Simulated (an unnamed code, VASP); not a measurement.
**Two plane-wave programs on Au**

```
CELL_PARAMETERS angstrom
0.00000 2.13969 2.13969
2.13969 0.00000 2.13969
2.13969 2.13969 0.00000
ATOMIC_POSITIONS crystal
Au 0.00000 0.00000 0.00000
```

Alike in both runs: task single point; functional PBE; k mesh 24 × 24 × 24; occupations gaussian, width 0.1 eV; no spin polarisation.

```csv
,VASP,unnamed code
version,VASP 6.6.1,unnamed code
potentials or method,"VASP PAW PBE potentials, release 64 (Au)","scalar-relativistic, plane waves, PAW"
plane-wave cutoff (eV),520,420
valence electrons in the cell,11,19
```

```csv
,VASP,unnamed code,unnamed code less VASP
gap on the k mesh at the Fermi level (eV),none,none,-
pressure (GPa),-9.5,-9.3,+0.15
```

A gap of «none» marks a metal or a gap that the smearing closes. With one functional, cell and mesh, what is left measures potentials, basis and numerics. VASP's potentials hold 11 valence electrons a cell and the unnamed code's 19, so a difference there can come from the potentials and not from the codes.

Spin-orbit coupling is off throughout.

Time and hardware:

- unnamed code: 6 s of wall time on 1 thread of an Arm Neoverse V1, started by `dft run input.yaml --threads 1 --pin off --max-ram 3072MiB --backend cpu --events-out ev --progress --plain --runs-dir out`.

Each time is that of a single run on a host shared with other jobs, which can slow it. A time includes anything else that the run computed. The unnamed code was a development build.
